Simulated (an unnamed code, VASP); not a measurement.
# ZnS in VASP and in the unnamed code

The input INCAR:

```
SYSTEM = ZnS
PREC = Accurate
ENCUT = 520
EDIFF = 1E-6
ISMEAR = 0
SIGMA = 0.05
LREAL = .False.
LASPH = .True.
NELM = 100
ALGO = Normal
ISIF = 2
LWAVE = .False.
LCHARG = .False.
GGA = PE
NBANDS = 26
```

File KPOINTS:

```
regular mesh
0
Gamma
  12 12 6
  0 0 0
```

Contents of POSCAR:

```
ZnS
1.0
    3.8109987816      0.0000000000      0.0000000000
   -1.9054993908      3.3004217586      0.0000000000
    0.0000000000      0.0000000000      6.2340000000
Zn S
2 2
Direct
    0.3333333333      0.6666666667      0.0000000000
    0.6666666667      0.3333333333      0.5000000000
    0.2939735727      0.6666666667      0.3850000000
    0.6666666667      0.3333333333      0.8850000000
```

Input for the unnamed code:

```yaml
crystal:
  lattice:
    - [3.8109987816, 0.0, 0.0]
    - [-1.9054993908, 3.3004217586, 0.0]
    - [0.0, 0.0, 6.234]
  atoms:
    - { symbol: Zn, position: [0.3333333333, 0.6666666667, 0.0] }
    - { symbol: Zn, position: [0.6666666667, 0.3333333333, 0.5] }
    - { symbol: S, position: [0.2939735727, 0.6666666667, 0.385] }
    - { symbol: S, position: [0.6666666667, 0.3333333333, 0.885] }
basis:
  ecutwfc: 420
kpoints:
  mp_grid: { grid: [12, 12, 6] }
hamiltonian:
  xc: pbe
scf:
  occupations: { method: gaussian, width: 0.05 }
output:
  forces: true
  stress: true
  eigenvalues: true
```

Alike in both runs: task single point; functional PBE; k mesh 12 × 12 × 6; occupations gaussian, width 0.05 eV; no spin polarisation.

|  | VASP | unnamed code |
| --- | --- | --- |
| version | VASP 6.6.1 | unnamed code |
| potentials or method | VASP PAW PBE potentials, release 64 (Zn, S) | scalar-relativistic, plane waves, PAW |
| plane-wave cutoff (eV) | 520 | 420 |
| valence electrons in the cell | 36 | 36 |

|  | VASP | unnamed code | unnamed code less VASP |
| --- | --- | --- | --- |
| gap on the k mesh at the Fermi level (eV) | 2.22 | 2.21 | -0.006 |
| least direct gap on the mesh (eV) | 2.22 | 2.21 | -0.006 |
| pressure (GPa) | 3.0 | 2.8 | -0.18 |
| traceless stress, the component that is largest in VASP (GPa) | 2.32 | 2.30 | -0.024 |
| rms of the force components (eV/Å) | 0.515 | 0.512 | -0.0035 |

Atom by atom the forces differ by 0.004 eV/Å (rms over components).

Run times:

|  | VASP | unnamed code |
| --- | --- | --- |
| wall time | not given | 53 s |
| run on | 1 core | 1 thread |
| processor | AMD EPYC 7R13 | Arm Neoverse V2 |
| launch command | `mpirun -np 1 vasp_std > vasp.out` | `dft run input.yaml --threads 1 --pin off --max-ram 2560MiB --backend cpu --events-out ev --progress --plain --runs-dir out` |

Each time is that of a single run on a shared host, so it is rough. A run may also have computed things that aren't shown. The unnamed code was a development build. These times show the scale of the cost.
